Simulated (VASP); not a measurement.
# Fe (Im-3m) in VASP: settings compared

The runs below take Fe through single point, with PBE, LDA.

Program: VASP 6.6.1. These are calculated values, not measurements. Logs are shortened: lines on timing, memory, paths and dates and some standing lists are left out, and cuts for length are marked.

### Step 1. The cell of the first run

It takes space group Im-3m (No. 229, cubic). Conventional cell: a = 2.866 Å, b = 2.866 Å, c = 2.866 Å, α = 90.00°, β = 90.00°, γ = 90.00°. Fe (site symmetry m-3m) has 14 Fe at 2.48 to 2.87 Å within 3.3 Å.

### Step 2. Single point, PBE

INCAR

```
SYSTEM = Fe
PREC = Accurate
ENCUT = 520
EDIFF = 1E-6
ISMEAR = -1
SIGMA = 0.1
LREAL = .False.
LASPH = .True.
NELM = 80
ALGO = Normal
ISIF = 2
LWAVE = .False.
LCHARG = .False.
GGA = PE
NBANDS = 10
```

KPOINTS

```
Automatic mesh
0
Gamma
  12 12 12
  0 0 0
```

POSCAR

```
Fe
1.0
   -1.4330000000      1.4330000000      1.4330000000
    1.4330000000     -1.4330000000      1.4330000000
    1.4330000000      1.4330000000     -1.4330000000
Fe
1
Direct
    0.0000000000      0.0000000000      0.0000000000
```

Potentials or basis: VASP PAW PBE potentials, release 64 (Fe).

Run with:

```bash
cat potpaw_PBE.64/Fe/POTCAR > POTCAR
mpirun -np 1 vasp_std > vasp.out
```

OUTCAR:

```text
SYSTEM = Fe
   PREC = Accurate
   ENCUT = 520
   EDIFF = 1E-6
   ISMEAR = -1
   LREAL = .False.
   LASPH = .True.
   NELM = 80
   ISIF = 2
   GGA = PE

 ion  position               nearest neighbor table
   1  0.000  0.000  0.000-

  LATTYP: Found a body centered cubic cell.
 ALAT       =     2.8660000000

  Lattice vectors:

 A1 = (  -1.4330000000,   1.4330000000,   1.4330000000)
 A2 = (   1.4330000000,  -1.4330000000,   1.4330000000)
 A3 = (   1.4330000000,   1.4330000000,  -1.4330000000)

Analysis of symmetry for initial positions (statically):
=====================================================================
 Subroutine PRICEL returns:
 Original cell was already a primitive cell.

 Routine SETGRP: Setting up the symmetry group for a
 body centered cubic supercell.

 Subroutine GETGRP returns: Found 48 space group operations
[... 9 lines left out ...]

 Routine SETGRP: Setting up the symmetry group for a
 body centered cubic supercell.

 Subroutine GETGRP returns: Found 48 space group operations
[... 11 lines left out ...]
                                     Primitive cell

  volume of cell :      11.7706

  direct lattice vectors                    reciprocal lattice vectors
    -1.433000000  1.433000000  1.433000000     0.000000000  0.348918353  0.348918353
     1.433000000 -1.433000000  1.433000000     0.348918353  0.000000000  0.348918353
     1.433000000  1.433000000 -1.433000000     0.348918353  0.348918353  0.000000000

  length of vectors
     2.482028807  2.482028807  2.482028807     0.493445067  0.493445067  0.493445067

  position of ions in fractional coordinates (direct lattice)
     0.000000000  0.000000000  0.000000000

  ion indices of the primitive-cell ions
   primitive index   ion index
                 1           1

----------------------------------------------------------------------------------------

 KPOINTS: Automatic mesh

Automatic generation of k-mesh.
 Grid dimensions read from file:
 generate k-points for:   12   12   12

 Generating k-lattice:

  Cartesian coordinates                     Fractional coordinates (reciprocal lattice)
     0.000000000  0.029076529  0.029076529     0.083333333  0.000000000  0.000000000
     0.029076529  0.000000000  0.029076529     0.000000000  0.083333333  0.000000000
     0.029076529  0.029076529  0.000000000     0.000000000  0.000000000  0.083333333

  Length of vectors
     0.041120422  0.041120422  0.041120422

  Shift w.r.t. Gamma in fractional coordinates (k-lattice)
     0.000000000  0.000000000  0.000000000

 Subroutine IBZKPT returns following result:
 ===========================================

 Found     72 irreducible k-points:

 Following reciprocal coordinates:
            Coordinates               Weight
  0.000000  0.000000  0.000000      1.000000
  0.083333  0.000000  0.000000     12.000000
  0.166667  0.000000  0.000000     12.000000
  0.250000  0.000000  0.000000     12.000000
  0.333333  0.000000  0.000000     12.000000
  0.416667  0.000000  0.000000     12.000000
[... 16 lines left out ...]
  0.333333  0.083333  0.083333     24.000000
  0.416667  0.083333  0.083333     12.000000
 [... further k-points ...]
   k-points           NKPTS =     72   k-points in BZ     NKDIM =     72   number of bands    NBANDS=     10
   number of dos      NEDOS =    301   number of ions     NIONS =      1
   total plane-waves  NPLWV =   5832
   dimension x,y,z NGX =    18 NGY =   18 NGZ =   18
   dimension x,y,z NGXF=    36 NGYF=   36 NGZF=   36
   ions per type =               1
   NGX,Y,Z   is equivalent  to a cutoff of  12.06, 12.06, 12.06 a.u.
   NGXF,Y,Z  is equivalent  to a cutoff of  24.11, 24.11, 24.11 a.u.
 SYSTEM =  Fe
   PREC   = accura    normal or accurate (medium, high low for compatibility)
   ISTART =      0    job   : 0-new  1-cont  2-samecut
   ICHARG =      2    charge: 1-file 2-atom 10-const
   ISPIN  =      1    spin polarized calculation?
   LNONCOLLINEAR =      F non collinear calculations
   LSORBIT =      F    spin-orbit coupling
   LASPH  =      T    aspherical Exc in radial PAW
   ENCUT  =  520.0 eV  38.22 Ry    6.18 a.u.   4.61  4.61  4.61*2*pi/ulx,y,z
   NELM   =     80;   NELMIN=  2; NELMDL= -5     # of ELM steps
   EDIFF  = 0.1E-05   stopping-criterion for ELM
   LREAL  =      F    real-space projection
   EDIFFG = 0.1E-04   stopping-criterion for IOM
   NSW    =      0    number of steps for IOM
   IBRION =     -1    ionic relax: 0-MD 1-quasi-New 2-CG
   NFREE  =      0    steps in history (QN), initial steepest desc. (CG)
   ISIF   =      2    stress and relaxation
   ISYM   =      2    0-nonsym 1-usesym 2-fastsym
   POTIM  = 0.5000    time-step for ionic-motion
   TEBEG  =    0.0;   TEEND  =   0.0 temperature during run
   PSTRESS=    0.0 pullay stress
   NELECT =       8.0000    total number of electrons
   NUPDOWN=      -1.0000    fix difference up-down
   EMIN   =  10.00;   EMAX   =-10.00  energy-range for DOS
   EFERMI =   0.00;   METHOD = LEGACY
   ISMEAR =    -1;   SIGMA  =   0.10  broadening in eV -4-tet -1-fermi 0-gaus
   EFERMI_NEDOS =   21; number of points for ismear=-14 and -15
   IALGO  =     38    algorithm
   IMIX   =      4    mixing-type and parameters
     AMIX     =   0.40;   BMIX     =  1.00
     AMIX_MAG =   1.60;   BMIX_MAG =  1.00
  volume/ion in A,a.u.               =      11.77        79.43
  Fermi-wavevector in a.u.,A,eV,Ry     =   1.439368  2.720012 28.188298  2.071781
  Thomas-Fermi vector in A             =   2.558232
   LORBIT       =      0    0 simple, 1 ext, 2 COOP (PROOUT), +10 PAW based schemes
   GGA     = PE    functional components
   LHFCALC =     F    Hartree Fock is set to
   AEXX    =    0.0000 exact exchange contribution
   IVDW    =     0    specifies the selected vdW correction
   LEPSILON=     F    determine dielectric tensor
   LRPA    =     F    only Hartree local field effects (RPA)
 non-spin polarized calculation
  energy-cutoff  :      520.00
  volume of cell :       11.77
 maximum number of plane-waves:       329
   NGX =  9   NGY =  9   NGZ =  9

 number of electron       7.9999998 magnetization

 Free energy of the ion-electron system (eV)
  ---------------------------------------------------
  ext. energy  EPLUGINS =         0.00000000
  ---------------------------------------------------
  free energy    TOTEN  =        -7.71821617 eV

  energy without entropy =       -7.59475875  energy(sigma->0) =       -7.65648746

 E-fermi :   5.5153     XC(G=0): -12.9630

 val. band max:        5.5127882976   @ k =  -0.3333  -0.4167   0.0833
 cond. band min:       5.5174550167   @ k =   0.1667   0.0000   0.0000
 fundamental gap:      0.0046667191
 Fermi energy:         5.5152922972

 k-point     1 :       0.0000    0.0000    0.0000
  band No.  band energies     occupation
      1      -2.6996      2.00000
      2       4.0024      2.00000
      3       4.0024      2.00000
      4       4.0024      2.00000
      5       5.4884      1.13364
      6       5.4884      1.13363
      7      30.0192      0.00000
      8      30.0192      0.00000
      9      30.0192      0.00000
     10      35.0387      0.00000

 k-point     2 :       0.0833    0.0000    0.0000
  band No.  band energies     occupation
      1      -2.4204      2.00000
      2       3.9236      2.00000
      3       3.9917      2.00000
      4       4.1532      2.00000
      5       5.4103      1.48158
      6       5.4949      1.10155
      7      28.3241      0.00000
      8      29.5896      0.00000
      9      29.8349      0.00000
     10      34.2132      0.00000

 k-point     3 :       0.1667    0.0000    0.0000
  band No.  band energies     occupation
      1      -1.6194      2.00000
      2       3.7127      2.00000
      3       3.9220      2.00000
      4       4.5807      1.99983
      5       5.2766      1.83169
      6       5.5175      0.98919
      7      24.9119      0.00000
      8      28.1503      0.00000
      9      29.4469      0.00000
     10      31.7673      0.00000

 k-point     4 :       0.2500    0.0000    0.0000
  band No.  band energies     occupation
      1      -0.4436      2.00000
      2       3.4341      2.00000
      3       3.8162      2.00000
      4       5.2067      1.91264
      5       5.2580      1.85820
      6       5.5599      0.78042
      7      21.1132      0.00000
      8      26.3644      0.00000
      9      29.0740      0.00000
     10      29.2695      0.00000

 k-point     5 :       0.3333    0.0000    0.0000
  band No.  band energies     occupation
      1       0.6882      2.00000
      2       3.1657      2.00000
      3       4.0768      2.00000
      4       5.3567      1.65994
      5       5.6166      0.53263
      6       5.8928      0.04483
      7      17.4654      0.00000
      8      24.8551      0.00000
      9      27.2323      0.00000
     10      28.8015      0.00000

 k-point     6 :       0.4167    0.0000    0.0000
  band No.  band energies     occupation
      1       1.1982      2.00000
      2       2.9753      2.00000
      3       5.1127      1.96492
      4       5.5050      1.05150
      5       5.6677      0.35760
      6       6.4438      0.00019
      7      14.4227      0.00000
      8      23.8728      0.00000
      9      25.8653      0.00000
     10      28.6421      0.00000
[... 183 lines left out ...]
 k-point    21 :       0.1667    0.0833    0.0833
  band No.  band energies     occupation
      1       0.0304      2.00000
      2       3.3278      2.00000
      3       3.4288      2.00000
      4       5.3641      1.63872
      5       5.5265      0.94383
      6       5.7884      0.12232
      7      21.3496      0.00000
      8      23.2733      0.00000
      9      25.4735      0.00000
     10      32.1394      0.00000

 k-point    22 :       0.2500    0.0833    0.0833
  band No.  band energies     occupation
      1       1.1456      2.00000
      2       3.0735      2.00000
      3       3.5046      2.00000
      4       5.4166      1.45704
      5       5.6177      0.52831
      6       6.7074      0.00001
      7      17.7581      0.00000
      8      22.0982      0.00000
      9      23.7963      0.00000
     10      32.0306      0.00000

 k-point    23 :       0.3333    0.0833    0.0833
  band No.  band energies     occupation
      1       1.6015      2.00000
      2       2.9046      2.00000
      3       4.1923      2.00000
      4       5.4923      1.11427
      5       5.6770      0.33133
      6       7.7838      0.00000
      7      14.6355      0.00000
      8      21.3385      0.00000
      9      22.7480      0.00000
     10      31.7883      0.00000

 k-point    24 :       0.4167    0.0833    0.0833
  band No.  band energies     occupation
      1       1.6498      2.00000
      2       2.8457      2.00000
      3       4.6418      1.99968
      4       5.5224      0.96438
      5       5.6979      0.27735
      6       8.5411      0.00000
      7      13.0921      0.00000
      8      21.0751      0.00000
      9      22.3790      0.00000
     10      31.6900      0.00000

 [... further k-points ...]

------------------------ aborting loop because EDIFF is reached ----------------------------------------

  FORCE on cell =-STRESS in cart. coord.  units (eV):
  Direction    XX          YY          ZZ          XY          YZ          ZX
  --------------------------------------------------------------------------------------
  -------------------------------------------------------------------------------------
  Total       -1.6706289     -1.6706289     -1.6706289      0.0000000      0.0000000     -0.0000000
  in kB     -227.4008138   -227.4008138   -227.4008138      0.0000000      0.0000000     -0.0000000
  external PRESSURE =    -227.4008138 kB  Pullay stress =       0.0000000 kB

 VOLUME and BASIS-vectors are now :
 -----------------------------------------------------------------------------
  energy-cutoff  :      520.00
  volume of cell :       11.77
      direct lattice vectors                 reciprocal lattice vectors
    -1.433000000  1.433000000  1.433000000     0.000000000  0.348918353  0.348918353
     1.433000000 -1.433000000  1.433000000     0.348918353  0.000000000  0.348918353
     1.433000000  1.433000000 -1.433000000     0.348918353  0.348918353  0.000000000

 POSITION                                       TOTAL-FORCE (eV/Angst)
 -----------------------------------------------------------------------------------
      0.00000      0.00000      0.00000        -0.000000      0.000000     -0.000000
 -----------------------------------------------------------------------------------
    total drift:                                0.000000      0.000000      0.000000

  FREE ENERGIE OF THE ION-ELECTRON SYSTEM (eV)
  ---------------------------------------------------
  free  energy   TOTEN  =        -7.7182161710 eV

  energy  without entropy=       -7.5947587452  energy(sigma->0) =       -7.65648746
```

Wall time 7 s (1 thread of Intel Xeon 6975P-C, shared host); peak memory 0.12 GiB.

What came out:

```
Free energy            : -7.7182 eV
Pressure               : -22.7 GPa
Band gap on the k mesh : zero (band 4 reaches 6.39 eV, above the bottom of band 5 at 4.58 eV)
```

Caveat: the run has no spin polarisation. Spin polarisation is off, so any magnetic state and its effect on volume and gap are missing.

### Step 3. Single point, LDA

INCAR

```
SYSTEM = Fe
  PREC = Accurate
  ENCUT = 520
  EDIFF = 1E-6
  ISMEAR = -1
  SIGMA = 0.1
  LREAL = .FALSE.
  LASPH = .TRUE.
  NELM = 60
  ALGO = Normal
  ISIF = 2
  LWAVE = .FALSE.
  LCHARG = .FALSE.
  GGA = CA
  NBANDS = 10
```

KPOINTS

```
regular mesh
0
G
  12 12 12
  0 0 0
```

POSCAR is that of step 2.

Potentials or basis: VASP PAW LDA potentials, release 64 (Fe).

Run with:

```bash
cat potpaw_LDA.64/Fe/POTCAR > POTCAR
mpirun -np 1 vasp_std > vasp.out
```

Wall time 6.7 s (1 thread of Intel Xeon 6975P-C, shared host); peak memory 0.12 GiB.

Results (log left out):

| Item | Value |
| --- | --- |
| Free energy | -8.7577 eV |
| Pressure | -37.7 GPa |
| Band gap on the k mesh | zero (band 4 reaches 6.23 eV, above the bottom of band 5 at 4.40 eV) |

Levels at points of the mesh, in eV from the Fermi level:
```
           k point  band 1  band 2  band 3  band 4  band 5  band 6  band 7  band 8  band 9
(0.00, 0.00, 0.00)   -8.16   -1.51   -1.51   -1.51   -0.04   -0.04   24.59   24.59   24.59
(0.50, 0.00, 0.00)   -4.23   -2.61   -0.06    0.16    0.58    1.17    7.53   18.07   19.74
(0.50, 0.50, 0.50)   -3.93   -3.93    0.91    0.91    0.91    9.73    9.73    9.73   15.72
```

Caveat: the run has no spin polarisation. Spin polarisation is off, so any magnetic state and its effect on volume and gap are missing.

[end of part 1 of 2]
